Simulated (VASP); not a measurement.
# PtS2 in VASP: single point with PBE+D3(BJ)

Aim: the single point of PtS2 with PBE+D3(BJ).

All numbers are computed with VASP 6.6.1; they aren't measurements. Logs are shortened: lines on timing, memory, paths and dates and some standing lists are left out, and cuts for length are marked.

### 1 The cell of the first run

The cell holds a slab with vacuum, 3 atoms: a = 3.542 Å, b = 3.542 Å, c = 19.519 Å, α = 90.00°, β = 90.00°, γ = 120.00°.

### 2 Single point, PBE+D3(BJ)

The input, INCAR:

```
SYSTEM = PtS2
  ALGO = Normal
  DIPOL = 0.5 0.5 0.500
  EDIFF = 1E-6
  ENCUT = 400
  GGA = PE
  GGA_COMPAT = .FALSE.
  IDIPOL = 3
  ISIF = 2
  ISMEAR = 0
  IVDW = 12
  LASPH = .TRUE.
  LCHARG = .FALSE.
  LDIPOL = .TRUE.
  LREAL = .FALSE.
  LWAVE = .FALSE.
  NBANDS = 18
  NELM = 120
  NELMDL = -8
  PREC = Accurate
  SIGMA = 0.05
```

The input, KPOINTS:

```
k-points
0
G
  12 12 1
  0 0 0
```

The input, POSCAR:

```
PtS2
1.0
    3.5418794062      0.0000000000      0.0000000000
   -1.7709397031      3.0673575429      0.0000000000
    0.0000000000      0.0000000000     19.5193998384
S Pt
2 1
Direct
    0.6666666667      0.3333333333      0.4363905644
    0.3333333333      0.6666666667      0.5636093711
    0.0000000000      0.0000000000      0.5000000645
```

Potentials or basis: VASP PAW PBE potentials, release 64 (S, Pt).

Launch:

```sh
$ cat potpaw_PBE.64/S/POTCAR potpaw_PBE.64/Pt/POTCAR > POTCAR
$ mpirun -np 1 vasp_std > vasp.out
```

OUTCAR:

```text
SYSTEM = PtS2
   EDIFF = 1E-6
   ENCUT = 400
   GGA = PE
   ISIF = 2
   ISMEAR = 0
   IVDW = 12
   LASPH = .TRUE.
   LREAL = .FALSE.
   NELM = 120
   NELMDL = -8
   PREC = Accurate
 IVDW          = 12

 ion  position               nearest neighbor table
   1  0.667  0.333  0.436-   3 2.39   3 2.39   3 2.39
   2  0.333  0.667  0.564-   3 2.39   3 2.39   3 2.39
   3  0.000  0.000  0.500-   2 2.39   2 2.39   2 2.39   1 2.39   1 2.39   1 2.39

  LATTYP: Found a hexagonal cell.
 ALAT       =     3.5418794062
 C/A-ratio  =     5.5110289199

  Lattice vectors:

 A1 = (   3.5418794062,   0.0000000000,   0.0000000000)
 A2 = (  -1.7709397031,   3.0673575429,   0.0000000000)
 A3 = (   0.0000000000,   0.0000000000,  19.5193998384)

Analysis of symmetry for initial positions (statically):
=====================================================================
 Subroutine PRICEL returns:
 Original cell was already a primitive cell.

 Routine SETGRP: Setting up the symmetry group for a
 hexagonal supercell.

 Subroutine GETGRP returns: Found 12 space group operations
 (whereof 12 operations were pure point group operations)
 out of a pool of 24 trial point group operations.

The static configuration has the point symmetry D_3d.

Analysis of symmetry for dynamics (positions and initial velocities):
=====================================================================
 Subroutine PRICEL returns:
 Original cell was already a primitive cell.

 Routine SETGRP: Setting up the symmetry group for a
 hexagonal supercell.

 Subroutine GETGRP returns: Found 12 space group operations
 (whereof 12 operations were pure point group operations)
 out of a pool of 24 trial point group operations.

The dynamic configuration has the point symmetry D_3d.

 Subroutine INISYM returns: Found 12 space group operations
 (whereof 12 operations are pure point group operations),
 and found     1 'primitive' translations

----------------------------------------------------------------------------------------

                                     Primitive cell

  volume of cell :     212.0629

  direct lattice vectors                    reciprocal lattice vectors
     3.541879406  0.000000000  0.000000000     0.282335982  0.163006755  0.000000000
    -1.770939703  3.067357543  0.000000000     0.000000000  0.326013510  0.000000000
     0.000000000  0.000000000 19.519399838     0.000000000  0.000000000  0.051231083

  length of vectors
     3.541879406  3.541879406 19.519399838     0.326013510  0.326013510  0.051231083

  position of ions in fractional coordinates (direct lattice)
     0.666666667  0.333333333  0.436390564
     0.333333333  0.666666667  0.563609371
     0.000000000  0.000000000  0.500000065

  ion indices of the primitive-cell ions
   primitive index   ion index
                 1           1
                 2           2
                 3           3

----------------------------------------------------------------------------------------

 KPOINTS: k-points

Automatic generation of k-mesh.
 Grid dimensions read from file:
 generate k-points for:   12   12    1

 Generating k-lattice:

  Cartesian coordinates                     Fractional coordinates (reciprocal lattice)
     0.023527998  0.013583896  0.000000000     0.083333333  0.000000000  0.000000000
     0.000000000  0.027167793  0.000000000     0.000000000  0.083333333  0.000000000
     0.000000000  0.000000000  0.051231083     0.000000000  0.000000000  1.000000000

  Length of vectors
     0.027167793  0.027167793  0.051231083

  Shift w.r.t. Gamma in fractional coordinates (k-lattice)
     0.000000000  0.000000000  0.000000000

 Subroutine IBZKPT returns following result:
 ===========================================

 Found     19 irreducible k-points:

 Following reciprocal coordinates:
            Coordinates               Weight
  0.000000  0.000000  0.000000      1.000000
  0.083333  0.000000  0.000000      6.000000
  0.166667  0.000000  0.000000      6.000000
  0.250000  0.000000  0.000000      6.000000
  0.333333  0.000000  0.000000      6.000000
  0.416667  0.000000  0.000000      6.000000
[... 11 lines left out ...]
  0.333333  0.250000  0.000000     12.000000
  0.333333  0.333333  0.000000      2.000000
   k-points           NKPTS =     19   k-points in BZ     NKDIM =     19   number of bands    NBANDS=     18
   number of dos      NEDOS =    301   number of ions     NIONS =      3
   total plane-waves  NPLWV =  73728
   dimension x,y,z NGX =    24 NGY =   24 NGZ =  128
   dimension x,y,z NGXF=    48 NGYF=   48 NGZF=  256
   ions per type =               2   1
   NGX,Y,Z   is equivalent  to a cutoff of  11.26, 11.26, 10.90 a.u.
   NGXF,Y,Z  is equivalent  to a cutoff of  22.53, 22.53, 21.80 a.u.
 SYSTEM =  PtS2
   PREC   = accura    normal or accurate (medium, high low for compatibility)
   ISTART =      0    job   : 0-new  1-cont  2-samecut
   ICHARG =      2    charge: 1-file 2-atom 10-const
   ISPIN  =      1    spin polarized calculation?
   LNONCOLLINEAR =      F non collinear calculations
   LSORBIT =      F    spin-orbit coupling
   LASPH  =      T    aspherical Exc in radial PAW
   ENCUT  =  400.0 eV  29.40 Ry    5.42 a.u.   5.78  5.78 31.83*2*pi/ulx,y,z
   NELM   =    120;   NELMIN=  2; NELMDL= -8     # of ELM steps
   EDIFF  = 0.1E-05   stopping-criterion for ELM
   LREAL  =      F    real-space projection
   EDIFFG = 0.1E-04   stopping-criterion for IOM
   NSW    =      0    number of steps for IOM
   IBRION =     -1    ionic relax: 0-MD 1-quasi-New 2-CG
   NFREE  =      0    steps in history (QN), initial steepest desc. (CG)
   ISIF   =      2    stress and relaxation
   ISYM   =      2    0-nonsym 1-usesym 2-fastsym
   POTIM  = 0.5000    time-step for ionic-motion
   TEBEG  =    0.0;   TEEND  =   0.0 temperature during run
   PSTRESS=    0.0 pullay stress
   NELECT =      22.0000    total number of electrons
   NUPDOWN=      -1.0000    fix difference up-down
   EMIN   =  10.00;   EMAX   =-10.00  energy-range for DOS
   EFERMI =   0.00;   METHOD = LEGACY
   ISMEAR =     0;   SIGMA  =   0.05  broadening in eV -4-tet -1-fermi 0-gaus
   EFERMI_NEDOS =   21; number of points for ismear=-14 and -15
   IALGO  =     38    algorithm
   IMIX   =      4    mixing-type and parameters
     AMIX     =   0.40;   BMIX     =  1.00
     AMIX_MAG =   1.60;   BMIX_MAG =  1.00
  volume/ion in A,a.u.               =      70.69       477.02
  Fermi-wavevector in a.u.,A,eV,Ry     =   0.769238  1.453649  8.050940  0.591727
  Thomas-Fermi vector in A             =   1.870184
   LORBIT       =      0    0 simple, 1 ext, 2 COOP (PROOUT), +10 PAW based schemes
   GGA     = PE    functional components
   LHFCALC =     F    Hartree Fock is set to
   AEXX    =    0.0000 exact exchange contribution
   IVDW    =    12    specifies the selected vdW correction
   LEPSILON=     F    determine dielectric tensor
   LRPA    =     F    only Hartree local field effects (RPA)
 non-spin polarized calculation
 Gauss-broadening in eV      SIGMA  =   0.05
  energy-cutoff  :      400.00
  volume of cell :      212.06
 maximum number of plane-waves:      3868
 NGX is ok and might be reduce to    24

 dipolmoment           0.000000      0.000000      0.000000 electrons x Angstroem

 number of electron      21.9999987 magnetization

 dipolmoment           0.000000      0.000000     -0.000000 electrons x Angstroem

 Free energy of the ion-electron system (eV)
  ---------------------------------------------------
  ext. energy  EPLUGINS =         0.00000000
  ---------------------------------------------------
  free energy    TOTEN  =       -15.45257268 eV

  energy without entropy =      -15.45257268  energy(sigma->0) =      -15.45257268

 E-fermi :  -2.9035     XC(G=0):  -3.3889

 val. band max:       -3.1885677391   @ k =   0.1667   0.1667   0.0000
 cond. band min:      -1.3632259930   @ k =   0.2500   0.0000   0.0000
 fundamental gap:      1.8253417461
 Fermi energy:        -2.9034562829

 k-point     1 :       0.0000    0.0000    0.0000
  band No.  band energies     occupation
      1     -17.2107      2.00000
      2     -15.0097      2.00000
      3      -8.7138      2.00000
      4      -8.7138      2.00000
      5      -8.4414      2.00000
      6      -6.0513      2.00000
[... 10 lines left out ...]
     17       3.2585      0.00000
     18       4.3383      0.00000

 k-point     2 :       0.0833    0.0000    0.0000
  band No.  band energies     occupation
      1     -17.1232      2.00000
      2     -15.0280      2.00000
      3      -8.7089      2.00000
      4      -8.6595      2.00000
      5      -8.3604      2.00000
      6      -6.1849      2.00000
[... 10 lines left out ...]
     17       3.4635      0.00000
     18       4.4552      0.00000

 k-point     3 :       0.1667    0.0000    0.0000
  band No.  band energies     occupation
      1     -16.8716      2.00000
      2     -15.0787      2.00000
      3      -8.6752      2.00000
      4      -8.5147      2.00000
      5      -8.1302      2.00000
      6      -6.6283      2.00000
[... 10 lines left out ...]
     17       3.8452      0.00000
     18       4.6091      0.00000

 k-point     4 :       0.2500    0.0000    0.0000
  band No.  band energies     occupation
      1     -16.4919      2.00000
      2     -15.1474      2.00000
      3      -8.6088      2.00000
      4      -8.3381      2.00000
      5      -7.8552      2.00000
      6      -7.2361      2.00000
[... 10 lines left out ...]
     17       4.3990      0.00000
     18       5.1126      0.00000

 k-point     5 :       0.3333    0.0000    0.0000
  band No.  band energies     occupation
      1     -16.0594      2.00000
      2     -15.2094      2.00000
      3      -8.7975      2.00000
      4      -8.2121      2.00000
      5      -7.8812      2.00000
      6      -7.1584      2.00000
[... 10 lines left out ...]
     17       4.6997      0.00000
     18       5.2495      0.00000

 k-point     6 :       0.4167    0.0000    0.0000
  band No.  band energies     occupation
      1     -15.7121      2.00000
      2     -15.2281      2.00000
      3      -9.3137      2.00000
      4      -8.1662      2.00000
      5      -7.5852      2.00000
      6      -6.9072      2.00000
[... 10 lines left out ...]
     17       5.2681      0.00000
     18       6.1401      0.00000

 k-point     7 :       0.5000    0.0000    0.0000
  band No.  band energies     occupation
      1     -15.5938      2.00000
      2     -15.2084      2.00000
      3      -9.5484      2.00000
      4      -8.1597      2.00000
      5      -7.2487      2.00000
      6      -6.9959      2.00000
[... 10 lines left out ...]
     17       5.9520      0.00000
     18       6.5002      0.00000

 k-point     8 :       0.0833    0.0833    0.0000
  band No.  band energies     occupation
      1     -16.9535      2.00000
      2     -15.0626      2.00000
      3      -8.6843      2.00000
      4      -8.5641      2.00000
      5      -8.2058      2.00000
      6      -6.3730      2.00000
[... 10 lines left out ...]
     17       4.0321      0.00000
     18       4.4859      0.00000
[... 124 lines left out ...]
     17       5.4850      0.00000
     18       5.6720      0.00000

 k-point    15 :       0.3333    0.1667    0.0000
  band No.  band energies     occupation
      1     -15.5650      2.00000
      2     -15.2591      2.00000
      3      -9.0535      2.00000
      4      -8.2841      2.00000
      5      -7.5066      2.00000
      6      -6.8360      2.00000
[... 10 lines left out ...]
     17       5.7067      0.00000
     18       6.3376      0.00000

 k-point    16 :       0.4167    0.1667    0.0000
  band No.  band energies     occupation
      1     -15.4640      2.00000
      2     -15.2375      2.00000
      3      -9.2419      2.00000
      4      -8.2834      2.00000
      5      -7.3475      2.00000
      6      -6.7941      2.00000
[... 10 lines left out ...]
     17       5.9550      0.00000
     18       6.1603      0.00000

 k-point    17 :       0.2500    0.2500    0.0000
  band No.  band energies     occupation
      1     -15.5534      2.00000
      2     -15.2778      2.00000
      3      -8.7835      2.00000
      4      -8.2921      2.00000
      5      -7.7343      2.00000
      6      -6.9343      2.00000
[... 10 lines left out ...]
     17       6.2748      0.00000
     18       6.3530      0.00000

 k-point    18 :       0.3333    0.2500    0.0000
  band No.  band energies     occupation
      1     -15.3658      2.00000
      2     -15.2763      2.00000
      3      -8.8759      2.00000
      4      -8.3246      2.00000
      5      -7.8476      2.00000
      6      -6.7371      2.00000
[... 10 lines left out ...]
     17       6.2325      0.00000
     18       6.6654      0.00000

 k-point    19 :       0.3333    0.3333    0.0000
  band No.  band energies     occupation
      1     -15.2864      2.00000
      2     -15.2863      2.00000
      3      -8.5376      2.00000
      4      -8.3416      2.00000
      5      -8.3416      2.00000
      6      -6.6361      2.00000
[... 10 lines left out ...]
     17       6.2812      0.00000
     18       6.3871      0.00000

------------------------ aborting loop because EDIFF is reached ----------------------------------------

 vacuum level on the upper side and lower side of the slab       (xc-potential included)        -0.189        -0.189

 Edisp (eV)   -0.82838

 E8    (eV) :    -0.3564

  FORCE on cell =-STRESS in cart. coord.  units (eV):
  Direction    XX          YY          ZZ          XY          YZ          ZX
  --------------------------------------------------------------------------------------
  -------------------------------------------------------------------------------------
  Total      -0.18853    -0.18853    -0.12380     0.00000     0.00000    -0.00000
  in kB      -1.42440    -1.42440    -0.93536     0.00000     0.00000    -0.00000
  external pressure =       -1.26 kB  Pullay stress =        0.00 kB

 VOLUME and BASIS-vectors are now :
 -----------------------------------------------------------------------------
  energy-cutoff  :      400.00
  volume of cell :      212.06
      direct lattice vectors                 reciprocal lattice vectors
     3.541879406  0.000000000  0.000000000     0.282335982  0.163006755  0.000000000
    -1.770939703  3.067357543  0.000000000     0.000000000  0.326013510  0.000000000
     0.000000000  0.000000000 19.519399838     0.000000000  0.000000000  0.051231083

 POSITION                                       TOTAL-FORCE (eV/Angst)
 -----------------------------------------------------------------------------------
      1.77094      1.02245      8.51808         0.000000     -0.000000      0.039632
     -0.00000      2.04491     11.00132        -0.000000      0.000000     -0.039632
      0.00000      0.00000      9.75970        -0.000000     -0.000000      0.000000
 -----------------------------------------------------------------------------------
    total drift:                               -0.000000      0.000000      0.000057

  FREE ENERGIE OF THE ION-ELECTRON SYSTEM (eV)
  ---------------------------------------------------
  free  energy   TOTEN  =       -16.2809523559 eV

  energy  without entropy=      -16.2809523559  energy(sigma->0) =      -16.28095236

 vacuum level on the upper side and lower side of the slab         3.000         3.000
```

It used 75 s of CPU time on 1 thread of Intel Xeon 8481C (shared host).

What came out:

```yaml
Free_energy: -16.2810 eV
Largest_force: 0.040 eV/Å
Band_gap_on_the_k_mesh: 1.83 eV (least direct gap 1.97 eV)
Dispersion_energy_per_atom: -0.276 eV
```

Forces in eV/Å, atoms in the order of the input:
```
S    0.000  0.000  0.040
S    0.000  0.000 -0.040
Pt   0.000  0.000  0.000
```

Levels at points of the mesh, in eV from the valence-band top:
```
           k point  band 9  band 10  band 11  band 12  band 13  band 14
(0.00, 0.00, 0.00)   -0.69    -0.22    -0.22     3.25     3.25     5.43
(0.50, 0.00, 0.00)   -1.95    -1.67    -1.42     2.90     3.03     5.55
```

Caveat: spin-orbit coupling is left out, which moves the levels of the heavy elements.
